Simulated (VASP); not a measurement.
# MnO2 (P4_2/mnm) in VASP: notebook

Runs on MnO2. Level: PBE+U. Tasks: single point.

Program: VASP 6.6.1. These are calculated values, not measurements. Logs are shortened: lines on timing, memory, paths and dates and some standing lists are left out, and cuts for length are marked.

### Step 1. The cell of the first run

It takes space group P4_2/mnm (No. 136, tetragonal). The conventional cell has a = 4.398 Å, b = 4.398 Å, c = 2.873 Å, α = 90.00°, β = 90.00°, γ = 90.00°. Mn (site symmetry mmm) has 6 O at 1.88 to 1.90 Å within 2.5 Å. O (site symmetry m2m) has 3 Mn at 1.88 to 1.90 Å and 1 O at 2.42 Å within 2.5 Å.

### Step 2. Single point, PBE+U, collinear spin, antiferromagnetic start

Contents of INCAR:

```
SYSTEM = MnO2
PREC = Accurate ; ENCUT = 700
EDIFF = 1E-6 ; ISMEAR = 0
SIGMA = 0.1 ; LREAL = .FALSE.
LASPH = .TRUE. ; NELM = 200
ALGO = Normal ; ISIF = 2
LWAVE = .FALSE. ; LCHARG = .FALSE.
ISPIN = 2 ; MAGMOM = 4.5 -4.5 0 0 0 0
LORBIT = 11 ; LMAXMIX = 4
LDAU = .TRUE. ; LDAUTYPE = 2
LDAUL = 2 -1 ; LDAUU = 6.3 0
LDAUJ = 0 0 ; LDAUPRINT = 1
GGA = PE ; NBANDS = 40
GGA_COMPAT = .FALSE.
```

Contents of KPOINTS:

```
Automatic mesh
0
G
  5 5 7
  0 0 0
```

Contents of POSCAR:

```
MnO2
1.0
    4.3983000000      0.0000000000      0.0000000000
    0.0000000000      4.3983000000      0.0000000000
    0.0000000000      0.0000000000      2.8730000000
Mn O
2 4
Direct
    0.0000000000      0.0000000000      0.0000000000
    0.5000000000      0.5000000000      0.5000000000
    0.3051500000      0.3051500000      0.0000000000
    0.1948500000      0.8051500000      0.5000000000
    0.6948500000      0.6948500000      0.0000000000
    0.8051500000      0.1948500000      0.5000000000
```

Potentials or basis: VASP PAW PBE potentials, release 64 (Mn_sv, O).

Run with:

```
> cat potpaw_PBE.64/Mn_sv/POTCAR potpaw_PBE.64/O/POTCAR > POTCAR
> mpirun -np 1 vasp_std > vasp.out
```

OUTCAR:

```text
SYSTEM = MnO2
   PREC = Accurate
   ENCUT = 700
   EDIFF = 1E-6
   ISMEAR = 0
   LREAL = .FALSE.
   LASPH = .TRUE.
   NELM = 200
   ISIF = 2
   ISPIN = 2
   LORBIT = 11
   GGA = PE

 ion  position               nearest neighbor table
   1  0.000  0.000  0.000-   4 1.88   6 1.88   4 1.88   6 1.88   5 1.90   3 1.90
   2  0.500  0.500  0.500-   3 1.88   5 1.88   3 1.88   5 1.88   4 1.90   6 1.90
   3  0.305  0.305  0.000-   2 1.88   2 1.88   1 1.90
   4  0.195  0.805  0.500-   1 1.88   1 1.88   2 1.90
   5  0.695  0.695  0.000-   2 1.88   2 1.88   1 1.90
   6  0.805  0.195  0.500-   1 1.88   1 1.88   2 1.90

  LATTYP: Found a simple tetragonal cell.
 ALAT       =     4.3983000000
 C/A-ratio  =     0.6532069209

  Lattice vectors:

 A1 = (   4.3983000000,   0.0000000000,   0.0000000000)
 A2 = (   0.0000000000,   4.3983000000,   0.0000000000)
 A3 = (   0.0000000000,   0.0000000000,   2.8730000000)

Analysis of symmetry for initial positions (statically):
=====================================================================
 Subroutine PRICEL returns:
 Original cell was already a primitive cell.

 Routine SETGRP: Setting up the symmetry group for a
 simple tetragonal supercell.

 Subroutine GETGRP returns: Found 16 space group operations
 (whereof  8 operations were pure point group operations)
 out of a pool of 16 trial point group operations.

The static configuration has the point symmetry D_2h.
 The point group associated with its full space group is D_4h.

Analysis of symmetry for dynamics (positions and initial velocities):
=====================================================================
 Subroutine PRICEL returns:
 Original cell was already a primitive cell.

 Routine SETGRP: Setting up the symmetry group for a
 simple tetragonal supercell.

 Subroutine GETGRP returns: Found 16 space group operations
 (whereof  8 operations were pure point group operations)
 out of a pool of 16 trial point group operations.

The dynamic configuration has the point symmetry D_2h.
 The point group associated with its full space group is D_4h.

Analysis of structural, dynamic, and magnetic symmetry:
=====================================================================
 Subroutine PRICEL returns:
 Original cell was already a primitive cell.

 Routine SETGRP: Setting up the symmetry group for a
 simple tetragonal supercell.

 Subroutine GETGRP returns: Found 16 space group operations
 (whereof  8 operations were pure point group operations)
 out of a pool of 16 trial point group operations.

The overall configuration has the point symmetry D_2h.
 The point group associated with its full space group is D_4h.

 Subroutine INISYM returns: Found 16 space group operations
 (whereof  8 operations are pure point group operations),
 and found     1 'primitive' translations

----------------------------------------------------------------------------------------

                                     Primitive cell

  volume of cell :      55.5783

  direct lattice vectors                    reciprocal lattice vectors
     4.398300000  0.000000000  0.000000000     0.227360571  0.000000000  0.000000000
     0.000000000  4.398300000  0.000000000     0.000000000  0.227360571  0.000000000
     0.000000000  0.000000000  2.873000000     0.000000000  0.000000000  0.348068221

  length of vectors
     4.398300000  4.398300000  2.873000000     0.227360571  0.227360571  0.348068221

  position of ions in fractional coordinates (direct lattice)
     0.000000000  0.000000000  0.000000000
     0.500000000  0.500000000  0.500000000
     0.305150000  0.305150000  0.000000000
     0.194850000  0.805150000  0.500000000
[... 154 lines left out ...]
  o =  0.4176  v =  0.8459  0.0000 -0.5334  0.0000 -0.0000  0.0000  0.0000  0.0000  0.0000  0.0000      0.0000  0.0000  0.0000  0.0000  0.0000  0.0000  0.0000  0.0000  0.0000  0.0000
  o =  0.4346  v =  0.0000 -0.7071  0.0000  0.7071 -0.0000  0.0000  0.0000  0.0000  0.0000  0.0000      0.0000  0.0000  0.0000  0.0000  0.0000  0.0000  0.0000  0.0000  0.0000  0.0000
  o =  0.9431  v =  0.5334 -0.0000  0.8459  0.0000  0.0000  0.0000  0.0000  0.0000  0.0000  0.0000      0.0000  0.0000  0.0000  0.0000  0.0000  0.0000  0.0000  0.0000  0.0000  0.0000
  o =  0.9483  v =  0.0000 -0.7071  0.0000 -0.7071 -0.0000  0.0000  0.0000  0.0000  0.0000  0.0000      0.0000  0.0000  0.0000  0.0000  0.0000  0.0000  0.0000  0.0000  0.0000  0.0000
  o =  0.9492  v =  0.0000  0.0000  0.0000  0.0000 -1.0000  0.0000  0.0000  0.0000  0.0000  0.0000      0.0000  0.0000  0.0000  0.0000  0.0000  0.0000  0.0000  0.0000  0.0000  0.0000

atom =   2  type =  1  l = 2

 onsite density matrix

spin component  1

  0.1741  0.0000  0.0826  0.0000 -0.0000
  0.0000  0.1628  0.0000  0.0836  0.0000
  0.0826  0.0000  0.0969  0.0000 -0.0000
  0.0000  0.0836  0.0000  0.1628  0.0000
 -0.0000  0.0000 -0.0000  0.0000  0.0870

spin component  2

  0.5671  0.0000 -0.2371  0.0000  0.0000
  0.0000  0.6914  0.0000 -0.2569  0.0000
 -0.2371  0.0000  0.7936  0.0000  0.0000
  0.0000 -0.2569  0.0000  0.6914  0.0000
  0.0000  0.0000  0.0000  0.0000  0.9492

 occupancies and eigenvectors

  o =  0.0443  v = -0.5369  0.0000  0.8437  0.0000  0.0000  0.0000  0.0000  0.0000  0.0000  0.0000      0.0000  0.0000  0.0000  0.0000  0.0000  0.0000  0.0000  0.0000  0.0000  0.0000
  o =  0.0792  v =  0.0000 -0.7071  0.0000  0.7071  0.0000  0.0000  0.0000  0.0000  0.0000  0.0000      0.0000  0.0000  0.0000  0.0000  0.0000  0.0000  0.0000  0.0000  0.0000  0.0000
  o =  0.0870  v = -0.0000 -0.0000  0.0000  0.0000 -1.0000  0.0000  0.0000  0.0000  0.0000  0.0000      0.0000  0.0000  0.0000  0.0000  0.0000  0.0000  0.0000  0.0000  0.0000  0.0000
  o =  0.2267  v = -0.8437  0.0000 -0.5369  0.0000  0.0000  0.0000  0.0000  0.0000  0.0000  0.0000      0.0000  0.0000  0.0000  0.0000  0.0000  0.0000  0.0000  0.0000  0.0000  0.0000
  o =  0.2464  v =  0.0000 -0.7071  0.0000 -0.7071  0.0000  0.0000  0.0000  0.0000  0.0000  0.0000      0.0000  0.0000  0.0000  0.0000  0.0000  0.0000  0.0000  0.0000  0.0000  0.0000
  o =  0.4176  v =  0.0000  0.0000  0.0000  0.0000  0.0000  0.8459  0.0000  0.5334  0.0000 -0.0000      0.0000  0.0000  0.0000  0.0000  0.0000  0.0000  0.0000  0.0000  0.0000  0.0000
  o =  0.4346  v =  0.0000  0.0000  0.0000  0.0000  0.0000  0.0000 -0.7071  0.0000 -0.7071 -0.0000      0.0000  0.0000  0.0000  0.0000  0.0000  0.0000  0.0000  0.0000  0.0000  0.0000
  o =  0.9431  v =  0.0000  0.0000  0.0000  0.0000  0.0000 -0.5334  0.0000  0.8459  0.0000 -0.0000      0.0000  0.0000  0.0000  0.0000  0.0000  0.0000  0.0000  0.0000  0.0000  0.0000
  o =  0.9483  v =  0.0000  0.0000  0.0000  0.0000  0.0000  0.0000 -0.7071  0.0000  0.7071 -0.0000      0.0000  0.0000  0.0000  0.0000  0.0000  0.0000  0.0000  0.0000  0.0000  0.0000
  o =  0.9492  v =  0.0000  0.0000  0.0000  0.0000  0.0000  0.0000  0.0000 -0.0000  0.0000 -1.0000      0.0000  0.0000  0.0000  0.0000  0.0000  0.0000  0.0000  0.0000  0.0000  0.0000

 number of electron      54.0000019 magnetization       0.0000000

 Free energy of the ion-electron system (eV)
  ---------------------------------------------------
  ext. energy  EPLUGINS =         0.00000000
  ---------------------------------------------------
  free energy    TOTEN  =       -39.82290403 eV

  energy without entropy =      -39.82289998  energy(sigma->0) =      -39.82290200

 E-fermi :   6.8138     XC(G=0): -12.0566

 val. band max:        6.5886384021   @ k =   0.0000   0.0000   0.0000
 cond. band min:       7.0389498536   @ k =   0.0000   0.0000   0.0000
 fundamental gap:      0.4503114516
 Fermi energy:         6.8137941687

 spin component 1

 k-point     1 :       0.0000    0.0000    0.0000
  band No.  band energies     occupation
      1     -76.1172      1.00000
      2     -72.6381      1.00000
      3     -44.7917      1.00000
      4     -44.7455      1.00000
      5     -44.7210      1.00000
      6     -41.3950      1.00000
[... 997 lines left out ...]
     38      20.5133      0.00000
     39      22.0478      0.00000
 Fermi energy:         6.8137941687

 spin component 2

 k-point     1 :       0.0000    0.0000    0.0000
  band No.  band energies     occupation
      1     -76.1172      1.00000
      2     -72.6381      1.00000
      3     -44.7917      1.00000
      4     -44.7455      1.00000
      5     -44.7210      1.00000
      6     -41.3950      1.00000
[... 997 lines left out ...]
     38      20.6832      0.00000
     39      21.9651      0.00000
 [bands above 39 left out]

------------------------ aborting loop because EDIFF is reached ----------------------------------------

  FORCE on cell =-STRESS in cart. coord.  units (eV):
  Direction    XX          YY          ZZ          XY          YZ          ZX
  --------------------------------------------------------------------------------------
  -------------------------------------------------------------------------------------
  Total        3.1336149      3.1336149      5.0028058     -0.0000000      0.0000000      0.0000000
  in kB       90.3339246     90.3339246    144.2178125     -0.0000000      0.0000000      0.0000000
  external PRESSURE =     108.2952205 kB  Pullay stress =       0.0000000 kB

 VOLUME and BASIS-vectors are now :
 -----------------------------------------------------------------------------
  energy-cutoff  :      700.00
  volume of cell :       55.58
      direct lattice vectors                 reciprocal lattice vectors
     4.398300000  0.000000000  0.000000000     0.227360571  0.000000000  0.000000000
     0.000000000  4.398300000  0.000000000     0.000000000  0.227360571  0.000000000
     0.000000000  0.000000000  2.873000000     0.000000000  0.000000000  0.348068221

 POSITION                                       TOTAL-FORCE (eV/Angst)
 -----------------------------------------------------------------------------------
      0.00000      0.00000      0.00000         0.000000      0.000000     -0.000000
      2.19915      2.19915      1.43650         0.000000      0.000000     -0.000000
      1.34214      1.34214      0.00000        -0.081222     -0.081222      0.000000
      0.85701      3.54129      1.43650         0.081222     -0.081222     -0.000000
      3.05616      3.05616      0.00000         0.081222      0.081222     -0.000000
      3.54129      0.85701      1.43650        -0.081222      0.081222     -0.000000
 -----------------------------------------------------------------------------------
    total drift:                                0.000000      0.000000     -0.000000

  FREE ENERGIE OF THE ION-ELECTRON SYSTEM (eV)
  ---------------------------------------------------
  free  energy   TOTEN  =       -39.8229040305 eV

  energy  without entropy=      -39.8228999776  energy(sigma->0) =      -39.82290200

 total charge

# of ion       s       p       d       tot
------------------------------------------
    1        2.211   6.121   4.351  12.683
    2        2.211   6.121   4.351  12.683
    3        1.562   3.510   0.000   5.072
    4        1.562   3.510   0.000   5.072
    5        1.562   3.510   0.000   5.072
    6        1.562   3.510   0.000   5.072
--------------------------------------------------
tot         10.671  26.283   8.703  45.656

 magnetization (x)

# of ion       s       p       d       tot
------------------------------------------
    1        0.015   0.016   3.000   3.031
    2       -0.015  -0.016  -3.000  -3.031
    3       -0.001   0.003   0.000   0.002
    4        0.001  -0.003   0.000  -0.002
    5       -0.001   0.003   0.000   0.002
    6        0.001  -0.003   0.000  -0.002
--------------------------------------------------
tot          0.000   0.000   0.000   0.000
```

Run time: 4 min. Hardware: 1 thread of Intel Xeon Platinum 8375C at 2.90GHz (Ice Lake), shared host; peak memory 0.3 GiB.

What came out:

```yaml
Free_energy: -39.8229 eV
Pressure: 10.8 GPa
Largest_force: 0.115 eV/Å
Band_gap_on_the_k_mesh: 0.45 eV
Net_moment: 0.00 μB per cell
Site_moments: Mn +3.03, -3.03; O +0.00, -0.00 (each value once) μB
Valence_electrons_inside_the_program's_atomic_spheres: Mn 12.68; O 5.07
```

Forces in eV/Å, atoms in the order of the input:
```
Mn   0.000  0.000  0.000
Mn   0.000  0.000  0.000
O   -0.081 -0.081  0.000
O    0.081 -0.081  0.000
O    0.081  0.081  0.000
O   -0.081  0.081  0.000
```

Levels at points of the mesh, in eV from the valence-band top:
Spin up:
```tsv
k point	band 23	band 24	band 25	band 26	band 27	band 28	band 29	band 30	band 31	band 32
(0.00, 0.00, 0.00)	-3.15	-1.29	-0.68	-0.64	0.00	0.45	1.75	2.75	3.87	4.07
```
Spin down:
| k point | band 23 | band 24 | band 25 | band 26 | band 27 | band 28 | band 29 | band 30 | band 31 | band 32 |
| --- | --- | --- | --- | --- | --- | --- | --- | --- | --- | --- |
| (0.00, 0.00, 0.00) | -3.15 | -1.29 | -0.68 | -0.64 | 0.00 | 0.45 | 1.75 | 2.75 | 3.87 | 4.07 |

Eigenvalues of the final occupation matrices:
```csv
site,spin,trace,eigenvalues
site 1 d,1,3.69,0.42 0.43 0.94 0.95 0.95
site 1 d,2,0.68,0.04 0.08 0.09 0.23 0.25
site 2 d,1,0.68,0.04 0.08 0.09 0.23 0.25
site 2 d,2,3.69,0.42 0.43 0.94 0.95 0.95
```

Caveat: the stress differs along the axes, from 9 to 14 GPa. A k mesh can miss the band edges.

### Step 3. Single point, PBE+U, collinear spin

Contents of INCAR:

```
SYSTEM = MnO2
PREC = Accurate ; ENCUT = 700
EDIFF = 1E-6 ; ISMEAR = 0
SIGMA = 0.1 ; LREAL = .False.
LASPH = .True. ; NELM = 200
ALGO = Normal ; ISIF = 2
LWAVE = .False. ; LCHARG = .True.
ISPIN = 2 ; MAGMOM = 0.14 0.14 0 0 0 0
LORBIT = 11 ; LMAXMIX = 4
LDAU = .True. ; LDAUTYPE = 2
LDAUL = 2 -1 ; LDAUU = 6.3 0
LDAUJ = 0 0 ; LDAUPRINT = 1
GGA = PE ; LELF = .True.
LVHAR = .True. ; NBANDS = 40
GGA_COMPAT = .False.
```

Contents of KPOINTS:

```
Automatic mesh
0
Gamma
  5 5 7
  0 0 0
```

POSCAR is that of step 2.

Potentials or basis: VASP PAW PBE potentials, release 64 (Mn_sv, O).

Run with:

```
> cat potpaw_PBE.64/Mn_sv/POTCAR potpaw_PBE.64/O/POTCAR > POTCAR
> mpirun -np 1 vasp_std > vasp.out
```

It took 4.8 min on 1 thread of Intel Xeon Platinum 8259CL at 2.50GHz (Skylake/Cascade Lake), shared host; peak memory 0.3 GiB.

The run converged. Its results:

```yaml
Free_energy: -39.7991 eV
Pressure: 12.4 GPa
Largest_force: 0.121 eV/Å
Band_gap_on_the_k_mesh: zero (filled and empty bands overlap)
Net_moment: 6.02 μB per cell
Site_moments: Mn +3.11; O -0.09 μB
Valence_electrons_inside_the_program's_atomic_spheres: Mn 12.69; O 5.07
```

Forces on the atoms (eV/Å):
```
Mn   0.000  0.000  0.000
Mn   0.000  0.000  0.000
O   -0.086 -0.086  0.000
O    0.086 -0.086  0.000
O    0.086  0.086  0.000
O   -0.086  0.086  0.000
```

Stress tensor (GPa, compression positive):
```
10.56  0.00  0.00
 0.00 10.56  0.00
 0.00  0.00 15.95
```

Levels at points of the mesh, in eV from the Fermi level:
Spin up:
```tsv
k point	band 26	band 27	band 28	band 29	band 30	band 31	band 32	band 33	band 34	band 35
(0.00, 0.00, 0.00)	-1.78	-1.11	-0.56	-0.56	-0.41	0.01	2.89	2.89	3.36	8.02
```
Spin down:
```tsv
k point	band 22	band 23	band 24	band 25	band 26	band 27
(0.00, 0.00, 0.00)	-0.62	-0.62	0.10	2.36	2.47	2.81
```

Eigenvalues of the final occupation matrices:
| site | spin | trace | eigenvalues |
| --- | --- | --- | --- |
| site 1 d | 1 | 3.74 | 0.44 0.46 0.94 0.95 0.95 |
| site 1 d | 2 | 0.65 | 0.04 0.07 0.08 0.21 0.24 |
| site 2 d | 1 | 3.74 | 0.44 0.46 0.94 0.95 0.95 |
| site 2 d | 2 | 0.65 | 0.04 0.07 0.08 0.21 0.24 |

Caveat: the stress differs along the axes, from 11 to 16 GPa.

The gap in the log of VASP goes by the Fermi energy; the results here count the filled bands.